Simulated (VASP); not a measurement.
# SnGeTe3 (P-6m2) in VASP: single point with PBE

Aim: the single point of SnGeTe3 with PBE.

Everything below comes from runs of VASP 6.6.1. Logs are shortened: lines on timing, memory, paths and dates and some standing lists are left out, and cuts for length are marked.

### Step 1. The cell of the first run

Symmetry: P-6m2, No. 187, hexagonal system. Conventional cell: a = 5.428 Å, b = 5.428 Å, c = 6.399 Å, α = 90.00°, β = 90.00°, γ = 120.00°. Within 4.1 Å of Sn (site symmetry -6m2) lie 3 Ge at 3.13 Å and 5 Te at 3.13 to 3.20 Å. Within 4.1 Å of Ge (site symmetry -6m2) lie 3 Te at 3.13 Å and 3 Sn at 3.13 Å. Te (site symmetry -6m2) has 3 Te at 3.13 Å and 2 Sn at 3.20 Å within 4.1 Å. Te (site symmetry -6m2) has 3 Ge at 3.13 Å and 3 Sn at 3.13 Å and 2 Te at 3.20 Å within 4.1 Å. Te (site symmetry -6m2) has 5 Te at 3.13 to 3.20 Å within 4.1 Å.

The cell was generated, and may not be a known phase.

### Step 2. Single point, PBE

Input file INCAR:

```
PREC     = Accurate       # precision mode
ENCUT    = 500            # plane-wave cutoff, eV
EDIFF    = 1E-6           # SCF threshold, eV
ISMEAR   = 0              # smearing method
SIGMA    = 0.2            # smearing width, eV
LREAL    = F              # projectors in reciprocal space
LASPH    = T              # aspherical terms in the spheres
NELM     = 120            # most SCF steps
ALGO     = Normal         # electronic algorithm
ISIF     = 2              # what is computed and relaxed
LWAVE    = F              # write WAVECAR
LCHARG   = F              # write CHGCAR
GGA      = PE             # functional
NBANDS   = 31             # bands
GGA_COMPAT= F
```

Input file KPOINTS:

```
Automatic mesh
0
Gamma
  4 4 2
```

Input file POSCAR:

```
SnGeTe3
1.0
    5.4282671837      0.0000000000      0.0000000000
   -2.7141335918      4.7010172796      0.0000000000
    0.0000000000      0.0000000000      6.3986236268
Sn Ge Te
1 1 3
Direct
    0.3333333333      0.6666666667      0.0000000000
    0.0000000000      0.0000000000      0.0000000000
    0.3333333333      0.6666666667      0.5000000000
    0.6666666667      0.3333333333      0.0000000000
    0.6666666667      0.3333333333      0.5000000000
```

Potentials or basis: VASP PAW PBE potentials, release 64 (Sn_d, Ge_d, Te).

Command:

```console
cat potpaw_PBE.64/Sn_d/POTCAR potpaw_PBE.64/Ge_d/POTCAR potpaw_PBE.64/Te/POTCAR > POTCAR
mpirun -np 1 vasp_std > vasp.out
```

OUTCAR:

```text
PREC = Accurate
   ENCUT = 500
   EDIFF = 1E-6
   ISMEAR = 0
   LREAL = F
   LASPH = T
   NELM = 120
   ISIF = 2
   GGA = PE

 ion  position               nearest neighbor table
   1  0.333  0.667  0.000-   2 3.13   4 3.13   4 3.13   2 3.13   2 3.13   4 3.13   3 3.20   3 3.20

   2  0.000  0.000  0.000-   1 3.13   4 3.13   1 3.13   4 3.13   4 3.13   1 3.13
   3  0.333  0.667  0.500-   5 3.13   5 3.13   5 3.13   1 3.20   1 3.20
   4  0.667  0.333  0.000-   2 3.13   1 3.13   1 3.13   2 3.13   2 3.13   1 3.13   5 3.20   5 3.20

   5  0.667  0.333  0.500-   3 3.13   3 3.13   3 3.13   4 3.20   4 3.20

  LATTYP: Found a hexagonal cell.
 ALAT       =     5.4282671837
 C/A-ratio  =     1.1787598897

  Lattice vectors:

 A1 = (   5.4282671837,   0.0000000000,   0.0000000000)
 A2 = (  -2.7141335918,   4.7010172796,   0.0000000000)
 A3 = (   0.0000000000,   0.0000000000,   6.3986236268)

Analysis of symmetry for initial positions (statically):
=====================================================================
 Subroutine PRICEL returns:
 Original cell was already a primitive cell.

 Routine SETGRP: Setting up the symmetry group for a
 hexagonal supercell.

 Subroutine GETGRP returns: Found 12 space group operations
 (whereof 12 operations were pure point group operations)
 out of a pool of 24 trial point group operations.

The static configuration has the point symmetry D_3h.

Analysis of symmetry for dynamics (positions and initial velocities):
=====================================================================
 Subroutine PRICEL returns:
 Original cell was already a primitive cell.

 Routine SETGRP: Setting up the symmetry group for a
 hexagonal supercell.

 Subroutine GETGRP returns: Found 12 space group operations
 (whereof 12 operations were pure point group operations)
 out of a pool of 24 trial point group operations.

The dynamic configuration has the point symmetry D_3h.

 Subroutine INISYM returns: Found 12 space group operations
 (whereof 12 operations are pure point group operations),
 and found     1 'primitive' translations

----------------------------------------------------------------------------------------

                                     Primitive cell

  volume of cell :     163.2825

  direct lattice vectors                    reciprocal lattice vectors
     5.428267184  0.000000000  0.000000000     0.184220851  0.106359958  0.000000000
    -2.714133592  4.701017280  0.000000000     0.000000000  0.212719916  0.000000000
     0.000000000  0.000000000  6.398623627     0.000000000  0.000000000  0.156283610

  length of vectors
     5.428267184  5.428267184  6.398623627     0.212719916  0.212719916  0.156283610

  position of ions in fractional coordinates (direct lattice)
     0.333333333  0.666666667  0.000000000
     0.000000000  0.000000000  0.000000000
     0.333333333  0.666666667  0.500000000
     0.666666667  0.333333333  0.000000000
     0.666666667  0.333333333  0.500000000

  ion indices of the primitive-cell ions
   primitive index   ion index
                 1           1
                 2           2
                 3           3
                 4           4
                 5           5

----------------------------------------------------------------------------------------

 KPOINTS: Automatic mesh

Automatic generation of k-mesh.
 Grid dimensions read from file:
 generate k-points for:    4    4    2

 Generating k-lattice:

  Cartesian coordinates                     Fractional coordinates (reciprocal lattice)
     0.046055213  0.026589989  0.000000000     0.250000000  0.000000000  0.000000000
     0.000000000  0.053179979  0.000000000     0.000000000  0.250000000  0.000000000
     0.000000000  0.000000000  0.078141805     0.000000000  0.000000000  0.500000000

  Length of vectors
     0.053179979  0.053179979  0.078141805

  Shift w.r.t. Gamma in fractional coordinates (k-lattice)
     0.000000000  0.000000000  0.000000000

 Subroutine IBZKPT returns following result:
 ===========================================

 Found      8 irreducible k-points:

 Following reciprocal coordinates:
            Coordinates               Weight
  0.000000  0.000000  0.000000      1.000000
  0.250000 -0.000000  0.000000      6.000000
  0.500000 -0.000000  0.000000      3.000000
  0.250000  0.250000  0.000000      6.000000
  0.000000  0.000000  0.500000      1.000000
  0.250000 -0.000000  0.500000      6.000000
  0.500000 -0.000000  0.500000      3.000000
  0.250000  0.250000  0.500000      6.000000
   k-points           NKPTS =      8   k-points in BZ     NKDIM =      8   number of bands    NBANDS=     31
   number of dos      NEDOS =    301   number of ions     NIONS =      5
   total plane-waves  NPLWV =  76800
   dimension x,y,z NGX =    40 NGY =   40 NGZ =   48
   dimension x,y,z NGXF=    80 NGYF=   80 NGZF=   96
   ions per type =               1   1   3
   NGX,Y,Z   is equivalent  to a cutoff of  12.25, 12.25, 12.47 a.u.
   NGXF,Y,Z  is equivalent  to a cutoff of  24.50, 24.50, 24.94 a.u.
 SYSTEM =  unknown system
   PREC   = accura    normal or accurate (medium, high low for compatibility)
   ISTART =      0    job   : 0-new  1-cont  2-samecut
   ICHARG =      2    charge: 1-file 2-atom 10-const
   ISPIN  =      1    spin polarized calculation?
   LNONCOLLINEAR =      F non collinear calculations
   LSORBIT =      F    spin-orbit coupling
   LASPH  =      T    aspherical Exc in radial PAW
   ENCUT  =  500.0 eV  36.75 Ry    6.06 a.u.   9.90  9.90 11.67*2*pi/ulx,y,z
   NELM   =    120;   NELMIN=  2; NELMDL= -5     # of ELM steps
   EDIFF  = 0.1E-05   stopping-criterion for ELM
   LREAL  =      F    real-space projection
   EDIFFG = 0.1E-04   stopping-criterion for IOM
   NSW    =      0    number of steps for IOM
   IBRION =     -1    ionic relax: 0-MD 1-quasi-New 2-CG
   NFREE  =      0    steps in history (QN), initial steepest desc. (CG)
   ISIF   =      2    stress and relaxation
   ISYM   =      2    0-nonsym 1-usesym 2-fastsym
   POTIM  = 0.5000    time-step for ionic-motion
   TEBEG  =    0.0;   TEEND  =   0.0 temperature during run
   PSTRESS=    0.0 pullay stress
   NELECT =      46.0000    total number of electrons
   NUPDOWN=      -1.0000    fix difference up-down
   EMIN   =  10.00;   EMAX   =-10.00  energy-range for DOS
   EFERMI =   0.00;   METHOD = LEGACY
   ISMEAR =     0;   SIGMA  =   0.20  broadening in eV -4-tet -1-fermi 0-gaus
   EFERMI_NEDOS =   21; number of points for ismear=-14 and -15
   IALGO  =     38    algorithm
   IMIX   =      4    mixing-type and parameters
     AMIX     =   0.40;   BMIX     =  1.00
     AMIX_MAG =   1.60;   BMIX_MAG =  1.00
  volume/ion in A,a.u.               =      32.66       220.38
  Fermi-wavevector in a.u.,A,eV,Ry     =   1.073201  2.028055 15.670639  1.151759
  Thomas-Fermi vector in A             =   2.208993
   LORBIT       =      0    0 simple, 1 ext, 2 COOP (PROOUT), +10 PAW based schemes
   GGA     = PE    functional components
   LHFCALC =     F    Hartree Fock is set to
   AEXX    =    0.0000 exact exchange contribution
   IVDW    =     0    specifies the selected vdW correction
   LEPSILON=     F    determine dielectric tensor
   LRPA    =     F    only Hartree local field effects (RPA)
 non-spin polarized calculation
 Gauss-broadening in eV      SIGMA  =   0.20
  energy-cutoff  :      500.00
  volume of cell :      163.28
 maximum number of plane-waves:      4164
 NGX is ok and might be reduce to    40

 number of electron      45.9999992 magnetization

 Free energy of the ion-electron system (eV)
  ---------------------------------------------------
  ext. energy  EPLUGINS =         0.00000000
  ---------------------------------------------------
  free energy    TOTEN  =       -16.18830227 eV

  energy without entropy =      -16.12451103  energy(sigma->0) =      -16.15640665

 E-fermi :   5.4320     XC(G=0):  -9.1129

 val. band max:        5.3819513451   @ k =   0.5000  -0.0000   0.5000
 cond. band min:       5.4331529560   @ k =   0.5000  -0.0000   0.0000
 fundamental gap:      0.0512016109
 Fermi energy:         5.4319827300

 k-point     1 :       0.0000    0.0000    0.0000
  band No.  band energies     occupation
      1     -19.4513      2.00000
      2     -19.4506      2.00000
      3     -19.4506      2.00000
      4     -19.4474      2.00000
      5     -19.4474      2.00000
      6     -16.3614      2.00000
[... 23 lines left out ...]
     30      10.0104      0.00000
     31      10.9918      0.00000

 k-point     2 :       0.2500   -0.0000    0.0000
  band No.  band energies     occupation
      1     -19.4512      2.00000
      2     -19.4508      2.00000
      3     -19.4506      2.00000
      4     -19.4475      2.00000
      5     -19.4475      2.00000
      6     -16.3603      2.00000
[... 23 lines left out ...]
     30       9.9920      0.00000
     31      10.7390      0.00000

 k-point     3 :       0.5000   -0.0000    0.0000
  band No.  band energies     occupation
      1     -19.4511      2.00000
      2     -19.4510      2.00000
      3     -19.4506      2.00000
      4     -19.4475      2.00000
      5     -19.4475      2.00000
      6     -16.3592      2.00000
[... 23 lines left out ...]
     30       9.2570      0.00000
     31       9.9152      0.00000

 k-point     4 :       0.2500    0.2500    0.0000
  band No.  band energies     occupation
      1     -19.4511      2.00000
      2     -19.4510      2.00000
      3     -19.4505      2.00000
      4     -19.4475      2.00000
      5     -19.4474      2.00000
      6     -16.3592      2.00000
[... 23 lines left out ...]
     30      10.0906      0.00000
     31      10.1443      0.00000

 k-point     5 :       0.0000    0.0000    0.5000
  band No.  band energies     occupation
      1     -19.4513      2.00000
      2     -19.4506      2.00000
      3     -19.4506      2.00000
      4     -19.4475      2.00000
      5     -19.4475      2.00000
      6     -16.3608      2.00000
[... 23 lines left out ...]
     30      11.8205      0.00000
     31      11.8207      0.00000

 k-point     6 :       0.2500   -0.0000    0.5000
  band No.  band energies     occupation
      1     -19.4512      2.00000
      2     -19.4508      2.00000
      3     -19.4506      2.00000
      4     -19.4475      2.00000
      5     -19.4475      2.00000
      6     -16.3597      2.00000
[... 23 lines left out ...]
     30      10.7130      0.00000
     31      11.4023      0.00000

 k-point     7 :       0.5000   -0.0000    0.5000
  band No.  band energies     occupation
      1     -19.4511      2.00000
      2     -19.4509      2.00000
      3     -19.4506      2.00000
      4     -19.4475      2.00000
      5     -19.4475      2.00000
      6     -16.3587      2.00000
[... 23 lines left out ...]
     30       9.0671      0.00000
     31      10.8532      0.00000

 k-point     8 :       0.2500    0.2500    0.5000
  band No.  band energies     occupation
      1     -19.4511      2.00000
      2     -19.4510      2.00000
      3     -19.4505      2.00000
      4     -19.4475      2.00000
      5     -19.4474      2.00000
      6     -16.3586      2.00000
[... 23 lines left out ...]
     30      10.1098      0.00000
     31      10.7120      0.00000

------------------------ aborting loop because EDIFF is reached ----------------------------------------

  FORCE on cell =-STRESS in cart. coord.  units (eV):
  Direction    XX          YY          ZZ          XY          YZ          ZX
  --------------------------------------------------------------------------------------
  -------------------------------------------------------------------------------------
  Total       -0.0262612     -0.0262612     -0.1153593     -0.0000000      0.0000000      0.0000000
  in kB       -0.2576832     -0.2576832     -1.1319406     -0.0000000      0.0000000      0.0000000
  external PRESSURE =      -0.5491023 kB  Pullay stress =       0.0000000 kB

 VOLUME and BASIS-vectors are now :
 -----------------------------------------------------------------------------
  energy-cutoff  :      500.00
  volume of cell :      163.28
      direct lattice vectors                 reciprocal lattice vectors
     5.428267184  0.000000000  0.000000000     0.184220851  0.106359958  0.000000000
    -2.714133592  4.701017280  0.000000000     0.000000000  0.212719916  0.000000000
     0.000000000  0.000000000  6.398623627     0.000000000  0.000000000  0.156283610

 POSITION                                       TOTAL-FORCE (eV/Angst)
 -----------------------------------------------------------------------------------
     -0.00000      3.13401      0.00000        -0.000000     -0.000000      0.000000
      0.00000      0.00000      0.00000         0.000000     -0.000000      0.000000
     -0.00000      3.13401      3.19931         0.000000     -0.000000      0.000000
      2.71413      1.56701      0.00000        -0.000000      0.000000      0.000000
      2.71413      1.56701      3.19931         0.000000     -0.000000      0.000000
 -----------------------------------------------------------------------------------
    total drift:                                0.000001     -0.000001     -0.000000

  FREE ENERGIE OF THE ION-ELECTRON SYSTEM (eV)
  ---------------------------------------------------
  free  energy   TOTEN  =       -16.1883022676 eV

  energy  without entropy=      -16.1245110310  energy(sigma->0) =      -16.15640665
```

Wall time 42 s (1 thread of Intel Xeon 8481C, shared host); peak memory 0.27 GiB.

What came out:

```yaml
Free_energy: -16.1883 eV
Pressure: -0.1 GPa
Band_gap_on_the_k_mesh: zero (bands 23 and 24 overlap by 0.44 eV)
```

Caveat: the k points lie up to 0.49 Å⁻¹ apart; semilocal functionals underestimate gaps, and a narrow one can read as zero; spin-orbit coupling is left out, which moves the levels of the heavy elements.

The gap in the log of VASP goes by the Fermi energy; the results here count the filled bands.